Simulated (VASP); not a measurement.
# PtAu2Se4 (P2/m) in VASP: single point with PBE

Aim: the single point of PtAu2Se4 with PBE.

Everything below comes from runs of VASP 6.6.1. Logs are shortened: lines on timing, memory, paths and dates and some standing lists are left out, and cuts for length are marked.

## Step 1: The cell of the first run

It takes space group P2/m (No. 10, monoclinic). The conventional cell has a = 4.600 Å, b = 5.451 Å, c = 7.816 Å, α = 90.00°, β = 93.80°, γ = 90.00°. Within 3.5 Å of Pt (site symmetry 2/m) lie 4 Au at 2.67 Å and 2 Se at 2.73 Å. Se (site symmetry 2/m) has 4 Se at 2.78 Å within 3.7 Å. Within 3.2 Å of Se (site symmetry 2) lie 4 Se at 2.35 to 3.11 Å. Se (site symmetry 2/m) has 4 Au at 2.68 Å and 2 Pt at 2.73 Å within 3.5 Å. Within 3.5 Å of Au (site symmetry 2) lie 2 Pt at 2.67 Å and 2 Se at 2.68 Å and 2 Au at 2.72 to 2.74 Å.

The cell was generated, and may not be a known phase.

## Step 2: Single point, PBE

INCAR

```
PREC = Accurate ; ENCUT = 500
EDIFF = 1E-6 ; ISMEAR = 0
SIGMA = 0.15 ; LREAL = False
LASPH = True ; NELM = 120
ALGO = Normal ; ISIF = 2
LWAVE = False ; LCHARG = False
GGA = PE ; NBANDS = 37
GGA_COMPAT = False
```

KPOINTS

```
Automatic mesh
0
Gamma
  3 2 2
```

POSCAR

```
PtAu2Se4
1.0
    4.5978180993      0.0000000000      0.1426575090
    0.0000000000      5.4513486652      0.0000000000
   -0.7600882745      0.0000000000      7.7790974212
Pt Se Au
1 4 2
Direct
    0.5000000000      0.0000000000      0.5000000000
    0.0000000000      0.0000000000      0.0000000000
    0.5000000000      0.7151838348      0.0000000000
    0.5000000000      0.2848161652      0.0000000000
    0.5000000000      0.5000000000      0.5000000000
    0.0000000000      0.2490809511      0.5000000000
    0.0000000000      0.7509190489      0.5000000000
```

Potentials or basis: VASP PAW PBE potentials, release 64 (Pt, Se, Au).

The run is started by

```bash
$ cat potpaw_PBE.64/Pt/POTCAR potpaw_PBE.64/Se/POTCAR potpaw_PBE.64/Au/POTCAR > POTCAR
$ mpirun -np 1 vasp_std > vasp.out
```

OUTCAR:

```text
PREC = Accurate
   ENCUT = 500
   EDIFF = 1E-6
   ISMEAR = 0
   LREAL = False
   LASPH = True
   NELM = 120
   ISIF = 2
   GGA = PE

 ion  position               nearest neighbor table
   1  0.500  0.000  0.500-   6 2.67   7 2.67   6 2.67   7 2.67   5 2.73   5 2.73
   2  0.000  0.000  0.000-   3 2.78   4 2.78   3 2.78   4 2.78
   3  0.500  0.715  0.000-   4 2.35   2 2.78   2 2.78
   4  0.500  0.285  0.000-   3 2.35   2 2.78   2 2.78
   5  0.500  0.500  0.500-   6 2.68   7 2.68   6 2.68   7 2.68   1 2.73   1 2.73
   6  0.000  0.249  0.500-   1 2.67   1 2.67   5 2.68   5 2.68   7 2.72   7 2.74
   7  0.000  0.751  0.500-   1 2.67   1 2.67   5 2.68   5 2.68   6 2.72   6 2.74

  LATTYP: Found a simple monoclinic cell.
 ALAT       =     4.6000306998
 B/A-ratio  =     1.1850678878
 C/A-ratio  =     1.6991501746
 COS(beta)  =    -0.0663338699

  Lattice vectors:

 A1 = (   4.5978180993,   0.0000000000,   0.1426575090)
 A2 = (   0.0000000000,   5.4513486652,   0.0000000000)
 A3 = (  -0.7600882745,   0.0000000000,   7.7790974212)

Analysis of symmetry for initial positions (statically):
=====================================================================
 Subroutine PRICEL returns:
 Original cell was already a primitive cell.

 Routine SETGRP: Setting up the symmetry group for a
 simple monoclinic supercell.

 Subroutine GETGRP returns: Found  4 space group operations
 (whereof  4 operations were pure point group operations)
 out of a pool of  4 trial point group operations.

The static configuration has the point symmetry C_2h.

Analysis of symmetry for dynamics (positions and initial velocities):
=====================================================================
 Subroutine PRICEL returns:
 Original cell was already a primitive cell.

 Routine SETGRP: Setting up the symmetry group for a
 simple monoclinic supercell.

 Subroutine GETGRP returns: Found  4 space group operations
 (whereof  4 operations were pure point group operations)
 out of a pool of  4 trial point group operations.

The dynamic configuration has the point symmetry C_2h.

 Subroutine INISYM returns: Found  4 space group operations
 (whereof  4 operations are pure point group operations),
 and found     1 'primitive' translations

----------------------------------------------------------------------------------------

                                     Primitive cell

  volume of cell :     195.5688

  direct lattice vectors                    reciprocal lattice vectors
     4.597818099  0.000000000  0.142657509     0.216837096  0.000000000  0.021186948
     0.000000000  5.451348665  0.000000000     0.000000000  0.183440844  0.000000000
    -0.760088275  0.000000000  7.779097421    -0.003976482  0.000000000  0.128161079

  length of vectors
     4.600030700  5.451348665  7.816142967     0.217869715  0.183440844  0.128222754

  position of ions in fractional coordinates (direct lattice)
     0.500000000  0.000000000  0.500000000
     0.000000000  0.000000000  0.000000000
     0.500000000  0.715183835  0.000000000
     0.500000000  0.284816165  0.000000000
     0.500000000  0.500000000  0.500000000
     0.000000000  0.249080951  0.500000000
     0.000000000  0.750919049  0.500000000

  ion indices of the primitive-cell ions
   primitive index   ion index
                 1           1
                 2           2
                 3           3
                 4           4
                 5           5
                 6           6
                 7           7

----------------------------------------------------------------------------------------

 KPOINTS: Automatic mesh

Automatic generation of k-mesh.
 Grid dimensions read from file:
 generate k-points for:    3    2    2

 Generating k-lattice:

  Cartesian coordinates                     Fractional coordinates (reciprocal lattice)
     0.072279032  0.000000000  0.007062316     0.333333333  0.000000000  0.000000000
     0.000000000  0.091720422  0.000000000     0.000000000  0.500000000  0.000000000
    -0.001988241  0.000000000  0.064080540     0.000000000  0.000000000  0.500000000

  Length of vectors
     0.072623238  0.091720422  0.064111377

  Shift w.r.t. Gamma in fractional coordinates (k-lattice)
     0.000000000  0.000000000  0.000000000

 Subroutine IBZKPT returns following result:
 ===========================================

 Found      8 irreducible k-points:

 Following reciprocal coordinates:
            Coordinates               Weight
  0.000000  0.000000  0.000000      1.000000
  0.333333  0.000000 -0.000000      2.000000
  0.000000  0.500000  0.000000      1.000000
  0.333333  0.500000 -0.000000      2.000000
 -0.000000  0.000000  0.500000      1.000000
  0.333333  0.000000  0.500000      2.000000
 -0.000000  0.500000  0.500000      1.000000
  0.333333  0.500000  0.500000      2.000000
   k-points           NKPTS =      8   k-points in BZ     NKDIM =      8   number of bands    NBANDS=     37
   number of dos      NEDOS =    301   number of ions     NIONS =      7
   total plane-waves  NPLWV =  86400
   dimension x,y,z NGX =    36 NGY =   40 NGZ =   60
   dimension x,y,z NGXF=    72 NGYF=   80 NGZF=  120
   ions per type =               1   4   2
   NGX,Y,Z   is equivalent  to a cutoff of  13.01, 12.20, 12.76 a.u.
   NGXF,Y,Z  is equivalent  to a cutoff of  26.02, 24.40, 25.52 a.u.
 SYSTEM =  unknown system
   PREC   = accura    normal or accurate (medium, high low for compatibility)
   ISTART =      0    job   : 0-new  1-cont  2-samecut
   ICHARG =      2    charge: 1-file 2-atom 10-const
   ISPIN  =      1    spin polarized calculation?
   LNONCOLLINEAR =      F non collinear calculations
   LSORBIT =      F    spin-orbit coupling
   LASPH  =      T    aspherical Exc in radial PAW
   ENCUT  =  500.0 eV  36.75 Ry    6.06 a.u.   8.39  9.94 14.25*2*pi/ulx,y,z
   NELM   =    120;   NELMIN=  2; NELMDL= -5     # of ELM steps
   EDIFF  = 0.1E-05   stopping-criterion for ELM
   LREAL  =      F    real-space projection
   EDIFFG = 0.1E-04   stopping-criterion for IOM
   NSW    =      0    number of steps for IOM
   IBRION =     -1    ionic relax: 0-MD 1-quasi-New 2-CG
   NFREE  =      0    steps in history (QN), initial steepest desc. (CG)
   ISIF   =      2    stress and relaxation
   ISYM   =      2    0-nonsym 1-usesym 2-fastsym
   POTIM  = 0.5000    time-step for ionic-motion
   TEBEG  =    0.0;   TEEND  =   0.0 temperature during run
   PSTRESS=    0.0 pullay stress
   NELECT =      56.0000    total number of electrons
   NUPDOWN=      -1.0000    fix difference up-down
   EMIN   =  10.00;   EMAX   =-10.00  energy-range for DOS
   EFERMI =   0.00;   METHOD = LEGACY
   ISMEAR =     0;   SIGMA  =   0.15  broadening in eV -4-tet -1-fermi 0-gaus
   EFERMI_NEDOS =   21; number of points for ismear=-14 and -15
   IALGO  =     38    algorithm
   IMIX   =      4    mixing-type and parameters
     AMIX     =   0.40;   BMIX     =  1.00
     AMIX_MAG =   1.60;   BMIX_MAG =  1.00
  volume/ion in A,a.u.               =      27.94       188.54
  Fermi-wavevector in a.u.,A,eV,Ry     =   1.079040  2.039090 15.841642  1.164328
  Thomas-Fermi vector in A             =   2.214995
   LORBIT       =      0    0 simple, 1 ext, 2 COOP (PROOUT), +10 PAW based schemes
   GGA     = PE    functional components
   LHFCALC =     F    Hartree Fock is set to
   AEXX    =    0.0000 exact exchange contribution
   IVDW    =     0    specifies the selected vdW correction
   LEPSILON=     F    determine dielectric tensor
   LRPA    =     F    only Hartree local field effects (RPA)
 non-spin polarized calculation
 Gauss-broadening in eV      SIGMA  =   0.15
  energy-cutoff  :      500.00
  volume of cell :      195.57
 maximum number of plane-waves:      4980
 NGX is ok and might be reduce to    36

 number of electron      55.9999996 magnetization

 Free energy of the ion-electron system (eV)
  ---------------------------------------------------
  ext. energy  EPLUGINS =         0.00000000
  ---------------------------------------------------
  free energy    TOTEN  =       -23.41759452 eV

  energy without entropy =      -23.31955551  energy(sigma->0) =      -23.36857502

 E-fermi :   2.6428     XC(G=0):  -9.0004

 val. band max:        2.6352349886   @ k =   0.3333   0.0000  -0.0000
 cond. band min:       2.7020513138   @ k =  -0.0000   0.5000   0.5000
 fundamental gap:      0.0668163253
 Fermi energy:         2.6428301113

 k-point     1 :       0.0000    0.0000    0.0000
  band No.  band energies     occupation
      1     -12.4885      2.00000
      2     -10.7022      2.00000
      3      -9.3204      2.00000
      4      -8.6770      2.00000
      5      -3.6898      2.00000
      6      -3.3631      2.00000
[... 29 lines left out ...]
     36       7.8884      0.00000
     37       9.2698      0.00000

 k-point     2 :       0.3333    0.0000   -0.0000
  band No.  band energies     occupation
      1     -12.1395      2.00000
      2     -10.5056      2.00000
      3      -9.9171      2.00000
      4      -8.5536      2.00000
      5      -4.3559      2.00000
      6      -3.8490      2.00000
[... 29 lines left out ...]
     36       8.0487      0.00000
     37       8.1960      0.00000

 k-point     3 :       0.0000    0.5000    0.0000
  band No.  band energies     occupation
      1     -11.6270      2.00000
      2     -11.3472      2.00000
      3     -10.4841      2.00000
      4      -7.5627      2.00000
      5      -4.3894      2.00000
      6      -2.9475      2.00000
[... 29 lines left out ...]
     36       8.7410      0.00000
     37       8.8399      0.00000
[... 121 lines left out ...]
 k-point     7 :      -0.0000    0.5000    0.5000
  band No.  band energies     occupation
      1     -11.6220      2.00000
      2     -11.3463      2.00000
      3     -10.4930      2.00000
      4      -7.5622      2.00000
      5      -4.4032      2.00000
      6      -2.9467      2.00000
[... 29 lines left out ...]
     36       8.4691      0.00000
     37       9.0193      0.00000

 k-point     8 :       0.3333    0.5000    0.5000
  band No.  band energies     occupation
      1     -11.5584      2.00000
      2     -10.7208      2.00000
      3     -10.3425      2.00000
      4      -8.9633      2.00000
      5      -3.5755      2.00000
      6      -3.3898      2.00000
[... 29 lines left out ...]
     36       7.7817      0.00000
     37       9.1169      0.00000

------------------------ aborting loop because EDIFF is reached ----------------------------------------

  FORCE on cell =-STRESS in cart. coord.  units (eV):
  Direction    XX          YY          ZZ          XY          YZ          ZX
  --------------------------------------------------------------------------------------
  -------------------------------------------------------------------------------------
  Total       -0.1415726     -0.0636141      0.0229869      0.0000000      0.0000000      0.0266319
  in kB       -1.1598188     -0.5211520      0.1883182      0.0000000      0.0000000      0.2181793
  external PRESSURE =      -0.4975509 kB  Pullay stress =       0.0000000 kB

 VOLUME and BASIS-vectors are now :
 -----------------------------------------------------------------------------
  energy-cutoff  :      500.00
  volume of cell :      195.57
      direct lattice vectors                 reciprocal lattice vectors
     4.597818099  0.000000000  0.142657509     0.216837096  0.000000000  0.021186948
     0.000000000  5.451348665  0.000000000     0.000000000  0.183440844  0.000000000
    -0.760088275  0.000000000  7.779097421    -0.003976482  0.000000000  0.128161079

 POSITION                                       TOTAL-FORCE (eV/Angst)
 -----------------------------------------------------------------------------------
      1.91886      0.00000      3.96088        -0.000000      0.000000      0.000000
      0.00000      0.00000      0.00000        -0.000000      0.000000      0.000000
      2.29891      3.89872      0.07133        -0.000000     -0.026502     -0.000000
      2.29891      1.55263      0.07133         0.000000      0.026502      0.000000
      1.91886      2.72567      3.96088        -0.000000      0.000000      0.000000
     -0.38004      1.35783      3.88955        -0.000000     -0.002293     -0.000000
     -0.38004      4.09352      3.88955         0.000000      0.002293      0.000000
 -----------------------------------------------------------------------------------
    total drift:                               -0.000000     -0.000000      0.000000

  FREE ENERGIE OF THE ION-ELECTRON SYSTEM (eV)
  ---------------------------------------------------
  free  energy   TOTEN  =       -23.4175945157 eV

  energy  without entropy=      -23.3195555143  energy(sigma->0) =      -23.36857502
```

It took 2.1 min on 1 thread of Intel Xeon 8481C, shared host; peak memory 0.31 GiB.

Results:

- Free energy: -23.4176 eV
- Pressure: 0.0 GPa
- Largest force: 0.027 eV/Å
- Band gap on the k mesh: zero (bands 28 and 29 overlap by 0.49 eV)

Forces in eV/Å, atoms in the order of the input:
```
Pt   0.000  0.000  0.000
Se   0.000  0.000  0.000
Se   0.000 -0.027  0.000
Se   0.000  0.027  0.000
Se   0.000  0.000  0.000
Au   0.000 -0.002  0.000
Au   0.000  0.002  0.000
```

Stress tensor (GPa, compression positive):
```
-0.12  0.00  0.02
 0.00 -0.05  0.00
 0.02  0.00  0.02
```

Levels at points of the mesh, in eV from the Fermi level:
```tsv
k point	band 26	band 27	band 28	band 29	band 30	band 31
(0.00, 0.00, 0.00)	-0.66	-0.60	-0.47	-0.13	-0.11	0.74
(0.00, 0.50, 0.00)	-0.54	-0.35	0.17	0.32	0.67	1.75
(0.00, 0.00, 0.50)	-0.61	-0.58	-0.36	-0.32	0.09	0.74
(0.00, 0.50, 0.50)	-0.53	-0.46	0.06	0.29	0.74	1.74
```

Caveat: the k points lie up to 0.58 Å⁻¹ apart; spin-orbit coupling is left out, which moves the levels of the heavy elements.

The gap in the log of VASP goes by the Fermi energy; the results here count the filled bands.